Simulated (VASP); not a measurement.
# P: single point with PBE

The system is P.

```xyz
4
Lattice="-2.9733 2.9733 1.7845 2.9733 -2.9733 1.7845 2.9733 2.9733 -1.7845" Properties=species:S:1:pos:R:3 pbc="T T T"
P     1.0734    1.0734    1.7845
P     1.8999    1.8999    0.0000
P     1.0734   -1.0734    1.7845
P    -1.0734    1.0734    1.7845
```

The cell was generated, and may not be a known phase.

```
Program             : VASP 6.6.1
Task                : single point
Functional          : PBE
Potentials or basis : VASP PAW PBE potentials, release 64 (P)
Cutoff              : 520 eV
k mesh              : 6 × 6 × 6
Occupations         : gaussian, width 0.1 eV
Spin                : no spin polarisation
```

```yaml
Pressure: 20.6 GPa
Largest_force: 0.017 eV/Å
Band_gap_on_the_k_mesh: zero (bands 10 and 11 overlap by 3.72 eV)
```

Forces on the atoms (eV/Å):
```
P    0.012  0.012  0.000
P   -0.012 -0.012  0.000
P    0.012 -0.012  0.000
P   -0.012  0.012  0.000
```

Stress tensor (GPa, compression positive):
```
18.42  0.00  0.00
 0.00 18.42  0.00
 0.00  0.00 25.07
```

Levels at points of the mesh, in eV from the Fermi level:
```csv
k point,band 8,band 9,band 10,band 11,band 12,band 13
"(0.00, 0.00, 0.00)",-4.15,-1.51,-1.40,-1.40,-0.30,-0.30
"(0.50, 0.00, 0.00)",-5.11,-1.76,0.00,0.90,1.53,1.89
"(0.50, 0.50, 0.00)",-5.37,-1.49,-1.01,-0.72,1.90,2.01
"(0.50, 0.50, 0.50)",-3.56,-2.90,-0.33,1.21,1.97,2.15
```

Run time: 17 s on 1 thread of AMD EPYC 9R45 96-Core Processor (Zen 5), on a shared host, peak memory 0.16 GiB.

Caveat: the stress differs along the axes, from 18 to 25 GPa.
